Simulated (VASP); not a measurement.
AlAs:

```xyz
2
Lattice="0.0000 2.8304 2.8304 2.8304 0.0000 2.8304 2.8304 2.8304 0.0000" Properties=species:S:1:pos:R:3 pbc="T T T"
As    4.2456    4.2456    4.2456
Al    0.0000    0.0000    0.0000
```

Base run:

- Program: VASP 6.6.1
- Functional: BLYP
- Potentials or basis: VASP PAW PBE potentials, release 64 (As, Al)
- Cutoff: 500 eV
- k mesh: 8 × 8 × 8
- Occupations: fermi-dirac, width 0.05 eV
- Spin: no spin polarisation

Its results: band gap on the k mesh 1.69 eV, indirect (least direct gap 2.11 eV); pressure 5.4 GPa.

Task: The run is repeated on the same cell with these changes: functional from BLYP to RPBE; occupations from fermi-dirac, width 0.05 eV to gaussian, width 0.05 eV. What comes out?

Result: Band gap on the k mesh 1.51 eV, indirect (least direct gap 2.19 eV); pressure 4.3 GPa.

Caveats: the PAW data sets were made with another functional, which shifts forces and pressure a little.

A k mesh can miss the band edges.

Wall times with 2 atoms in the input: RPBE single point, 23 s; BLYP single point, 52 s. They ran on one MPI rank of AMD EPYC 7R43 (Zen 3). Launch command: `mpirun -np 1 vasp_std > vasp.out`. This isn't a like-for-like benchmark. The hosts were shared, so the times are rough.
